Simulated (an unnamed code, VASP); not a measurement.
## Rh in VASP and in the unnamed code

Contents of POSCAR:

```
Rh
1.0
    2.7309790422      0.0000000000      0.0000000000
   -1.3654895211      2.3650972278      0.0000000000
    0.0000000000      0.0000000000      4.2956343300
Rh
2
Direct
    0.6666666667      0.3333333333      0.7500000000
    0.3333333333      0.6666666667      0.2500000000
```

INCAR.step1

```
SYSTEM = Rh
PREC = Accurate
ENCUT = 520
ISMEAR = 0
SIGMA = 0.15
LREAL = .FALSE.
LASPH = .TRUE.
NELM = 100
NBANDS = 22
GGA = PE
ALGO = Normal
EDIFF = 1E-4
LWAVE = .TRUE.
LCHARG = .FALSE.
```

INCAR.step2

```
SYSTEM = Rh
PREC = Accurate
ENCUT = 520
EDIFF = 1E-6
ISMEAR = 0
SIGMA = 0.15
LREAL = .FALSE.
LASPH = .TRUE.
NELM = 100
ALGO = Normal
ISIF = 2
LWAVE = .FALSE.
LCHARG = .FALSE.
METAGGA = R2SCAN
LMIXTAU = .TRUE.
NBANDS = 22
ISTART = 1
```

File KPOINTS:

```
Automatic mesh
0
G
  18 18 12
  0 0 0
```

Input for the unnamed code:

```yaml
crystal:
  lattice:
    - [2.7309790422, 0.0, 0.0]
    - [-1.3654895211, 2.3650972278, 0.0]
    - [0.0, 0.0, 4.29563433]
  atoms:
    - { symbol: Rh, position: [0.6666666667, 0.3333333333, 0.75] }
    - { symbol: Rh, position: [0.3333333333, 0.6666666667, 0.25] }
basis:
  ecutwfc: 500
kpoints:
  mp_grid: { grid: [18, 18, 12] }
hamiltonian:
  xc: r2scan
scf:
  occupations: { method: gaussian, width: 0.15 }
output:
  forces: true
  stress: true
  eigenvalues: true
  write_density: true
  write_potential: true
  elf: true
  volumetric_format: npy
```

Change from the starting cell: strain +0.000 along x and y, -0.030 along z, atoms carried along.

Alike in both runs: task single point; functional r2SCAN; k mesh 18 × 18 × 12; occupations gaussian, width 0.15 eV; no spin polarisation.

|  | VASP | unnamed code |
| --- | --- | --- |
| version | VASP 6.6.1 | unnamed code |
| potentials or method | VASP PAW PBE potentials, release 64 (Rh_pv) | scalar-relativistic, plane waves, PAW |
| plane-wave cutoff (eV) | 520 | 500 |
| valence electrons in the cell | 30 | 34 |

VASP gave:

| Item | Value |
| --- | --- |
| gap on the k mesh at the Fermi level (eV) | none |
| pressure (GPa) | -0.6 |
| traceless stress, the component that is largest in VASP (GPa) | 4.27 |

**Question.** Which values does the unnamed code return?

**Answer.** gap on the k mesh at the Fermi level (eV): none; pressure (GPa): -1.8; traceless stress, the component that is largest in VASP (GPa): 4.15.

VASP's potentials were made for PBE, not for r2SCAN. A gap of «none» marks a metal or a gap that the smearing closes. VASP's potentials hold 30 valence electrons a cell and the unnamed code's 34, so a difference there can come from the potentials and not from the codes.

How long it took:

|  | VASP | unnamed code |
| --- | --- | --- |
| wall time | not given | 40 s |
| run on | 1 core | 1 thread |
| processor | Intel Xeon 6975P-C (Granite Rapids) | Intel Xeon at 2.5 GHz (Skylake/Cascade Lake) |
| launch command | `mpirun -np 1 vasp_std > vasp.out` | `dft run input.yaml --threads 1 --pin off --max-ram 2560MiB --backend cpu --events-out ev --progress --plain --runs-dir out` |

Each run was timed once on a host shared with other jobs, which can slow it. A run may also have computed things that aren't shown. The unnamed code was a development build. These times show the scale of the cost.
